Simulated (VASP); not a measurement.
Wanted: the native input for a VASP 6.6.1 run.

| Property | Result |
| --- | --- |
| Task | electric field gradients |
| Functional | PBE |
| Potentials or basis | VASP PAW PBE potentials, release 64 (Mn_pv) |
| Cutoff | 520 eV |
| k mesh | 14 × 14 × 14 |
| Occupations | fermi-dirac, width 0.05 eV |
| Spin | collinear spin, ferromagnetic start |
| Starting moments | [4.0] μB |
| Dipole correction | no |
| Further INCAR settings | ALGO = Normal; EDIFF = 1e-08; NBANDS = 16 |

The structure of Mn lies in POSCAR:

```
Mn
1.0
    2.3325505822      0.0000000000      0.0000000000
    0.0000000000      2.3325505822      0.0000000000
    0.0000000000      0.0000000000      2.3325505822
Mn
1
Direct
    0.0000000000      0.0000000000      0.0000000000
```

This cell differs from its parent crystal: volume scaled by 1.06.

The input as run:

INCAR

```
SYSTEM = Mn
PREC = Accurate ; ENCUT = 520
EDIFF = 1E-8 ; ISMEAR = -1
SIGMA = 0.05 ; LREAL = .False.
LASPH = .True. ; NELM = 150
ALGO = Normal ; ISIF = 2
LWAVE = .False. ; LCHARG = .False.
ISPIN = 2 ; MAGMOM = 4
LORBIT = 11 ; LMAXMIX = 4
GGA = PE ; LEFG = .True.
NBANDS = 16
```

KPOINTS

```
regular mesh
0
Gamma
  14 14 14
  0 0 0
```

Potentials or basis: VASP PAW PBE potentials, release 64 (Mn_pv).

Command:

```bash
$ cat potpaw_PBE.64/Mn_pv/POTCAR > POTCAR
$ mpirun -np 1 vasp_std > vasp.out
```

It gave:

```json
{
 "Pressure": "-10.1 GPa",
 "Net moment": "0.57 μB per cell",
 "Site moments": "Mn +0.57 μB",
 "Valence electrons inside the program's atomic spheres": "Mn 11.89"
}
```

Caveat: without QUAD_EFG the Cq values of the log hold for a quadrupole moment of 1 mb, not for the nuclei; the moment fell far below its start of 4 μB, so a state of higher moment may lie lower in energy.

Run time: 24 s on 1 thread of Intel(R) Xeon(R) 6975P-C (Granite Rapids), on a shared host, peak memory 0.15 GiB.
